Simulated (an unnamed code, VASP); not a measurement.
**One calculation of Cu4Ni, two programs**

File INCAR:

```
PREC = Accurate
ENCUT = 600
EDIFF = 1E-6
ISMEAR = 0
SIGMA = 0.2
LREAL = F
LASPH = T
NELM = 60
ALGO = Fast
ISIF = 3
LWAVE = F
LCHARG = F
GGA = PE
IBRION = 2
NSW = 80
EDIFFG = -0.025
KPAR = 4
```

KPOINTS

```
Automatic mesh
0
Gamma
  12 12 1
```

File POSCAR:

```
Cu4Ni
1.0
    2.5211735450     -0.0024056615      0.0449285658
   -1.2626700863      2.2259260925     -0.0231725263
    0.3711029862     -0.0067549799     20.6716219680
Cu Ni
8 2
Direct
    0.3286077471      0.6991069109      0.0556734044
    0.3179322705      0.6656527040      0.4481432568
    0.2866370067      0.6305191433      0.6503817695
    0.3752616610      0.6984045751      0.8434550216
    0.6872966765      0.3216905634      0.1517090792
    0.6667958909      0.3104020827      0.3441877433
    0.6884477429      0.3326990344      0.5467380589
    0.6677401160      0.3353509452      0.9529023994
    0.3204736377      0.6717123682      0.2541472908
    0.6608072508      0.3344616729      0.7526619760
```

Input for the unnamed code:

```yaml
crystal:
  lattice:
    - [2.521173545, -0.0024056615, 0.0449285658]
    - [-1.2626700863, 2.2259260925, -0.0231725263]
    - [0.3711029862, -0.0067549799, 20.671621968]
  atoms:
    - { symbol: Cu, position: [0.3286077471, 0.6991069109, 0.0556734044] }
    - { symbol: Cu, position: [0.3179322705, 0.665652704, 0.4481432568] }
    - { symbol: Cu, position: [0.2866370067, 0.6305191433, 0.6503817695] }
    - { symbol: Cu, position: [0.375261661, 0.6984045751, 0.8434550216] }
    - { symbol: Cu, position: [0.6872966765, 0.3216905634, 0.1517090792] }
    - { symbol: Cu, position: [0.6667958909, 0.3104020827, 0.3441877433] }
    - { symbol: Cu, position: [0.6884477429, 0.3326990344, 0.5467380589] }
    - { symbol: Cu, position: [0.667740116, 0.3353509452, 0.9529023994] }
    - { symbol: Ni, position: [0.3204736377, 0.6717123682, 0.2541472908] }
    - { symbol: Ni, position: [0.6608072508, 0.3344616729, 0.752661976] }
basis:
  ecutwfc: 420
kpoints:
  mp_grid: { grid: [12, 12, 1] }
hamiltonian:
  xc: pbe
scf:
  occupations: { method: gaussian, width: 0.2 }
  lower_state_search: "off"
output:
  forces: true
  stress: true
  eigenvalues: true
relax:
  adjacent_minimum: "off"
  f_tol: 0.025
  max_steps: 60
  cell: { stress_tol: 0.25 }
```

Alike in both runs: task relaxation of cell and atoms; functional PBE; k mesh 12 × 12 × 1; occupations gaussian, width 0.2 eV; no spin polarisation.

|  | VASP | unnamed code |
| --- | --- | --- |
| version | VASP 6.6.1 | unnamed code |
| potentials or method | VASP PAW PBE potentials, release 64 (Cu, Ni) | scalar-relativistic, plane waves, PAW |
| plane-wave cutoff (eV) | 600 | 420 |
| valence electrons in the cell | 108 | 188 |

The unnamed code gave:

* gap on the k mesh at the Fermi level, each at its own relaxed structure (eV): none
* relaxed volume (Å³/atom): 11.71
* relaxed length of the cell vector where the two differ most in proportion (Å): 2.537

Q: Estimate VASP's values.

A: gap on the k mesh at the Fermi level, each at its own relaxed structure (eV): none; relaxed volume (Å³/atom): 11.76; relaxed length of the cell vector where the two differ most in proportion (Å): 2.542.

A gap of «none» marks a metal or a gap that the smearing closes. VASP's potentials hold 108 valence electrons a cell and the unnamed code's 188, so a difference there can come from the potentials and not from the codes.

Cost of the runs:

|  | unnamed code | VASP |
| --- | --- | --- |
| wall time | 124 s | not given |
| run on | 4 threads | 4 cores (one MPI rank each) |
| processor | Intel Xeon Platinum 8488C (Sapphire Rapids) | virtual AMD Turin |
| launch command | `dft run input.yaml --threads 4 --pin off --max-ram 8192MiB --backend cpu --events-out ev --progress --plain --runs-dir out` | `mpirun -np 4 vasp_std > vasp.out` |

Each run was timed once on a shared host, so it is rough. The unnamed code's time covers its whole relaxation, of 5 steps. The unnamed code was a development build.
